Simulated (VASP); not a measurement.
Al: single point with PBEsol

Al:

```
CELL_PARAMETERS angstrom
2.83763 0.00000 0.00000
-1.41882 2.45746 0.00000
0.00000 0.00000 21.02820
ATOMIC_POSITIONS crystal
Al 0.00000 0.00000 0.00000
Al 0.33333 0.66667 0.11083
Al 0.00000 0.00000 0.22250
Al 0.33333 0.66667 0.33333
Al 0.66667 0.33333 0.44417
Al 0.33333 0.66667 0.55583
Al 0.66667 0.33333 0.66667
Al 0.00000 0.00000 0.77750
Al 0.66667 0.33333 0.88917
```

| Item | Value |
| --- | --- |
| Program | VASP 6.6.1 |
| Task | single point |
| Functional | PBEsol |
| Potentials or basis | VASP PAW PBE potentials, release 64 (Al) |
| Cutoff | 500 eV |
| k mesh | 30 × 30 × 6 |
| Occupations | gaussian, width 0.1 eV |
| Spin | no spin polarisation |

```json
{
  "Pressure": "0.0 GPa",
  "Largest force": "0.004 eV/Å",
  "Band gap on the k mesh": "zero (an odd number of electrons rules out a gap without spin polarisation)"
}
```

Forces in eV/Å, atoms in the order of the input:
```
Al   0.000  0.000  0.000
Al   0.000  0.000 -0.004
Al   0.000  0.000  0.004
Al   0.000  0.000  0.000
Al   0.000  0.000 -0.004
Al   0.000  0.000  0.004
Al   0.000  0.000  0.000
Al   0.000  0.000 -0.004
Al   0.000  0.000  0.004
```

Stress tensor (GPa, compression positive):
```
-0.04  0.00  0.00
 0.00 -0.04  0.00
 0.00  0.00  0.21
```

Levels at points of the mesh, in eV from the Fermi level:
| k point | band 9 | band 10 | band 11 | band 12 | band 13 | band 14 | band 15 | band 16 | band 17 | band 18 |
| --- | --- | --- | --- | --- | --- | --- | --- | --- | --- | --- |
| (0.00, 0.00, 0.00) | -5.94 | -3.06 | -3.06 | 0.38 | 0.40 | 4.36 | 4.36 | 8.72 | 8.72 | 10.93 |
| (0.50, 0.00, 0.00) | -4.01 | -3.64 | -2.31 | -2.31 | -2.21 | -2.21 | -0.43 | -0.10 | -0.10 | 0.32 |
| (0.00, 0.00, 0.50) | -4.67 | -4.48 | -1.40 | -1.40 | 2.32 | 2.32 | 6.51 | 6.51 | 10.87 | 10.87 |
| (0.50, 0.00, 0.50) | -3.61 | -3.14 | -3.14 | -2.76 | -1.50 | -1.26 | -1.26 | -1.05 | 1.06 | 1.06 |

It took 38 min on 1 thread of Oxide Virtual Turin-like Processor (shared host), peak memory 1.1 GiB.

Caveat: the PAW data sets were made with another functional, which shifts forces and pressure a little.
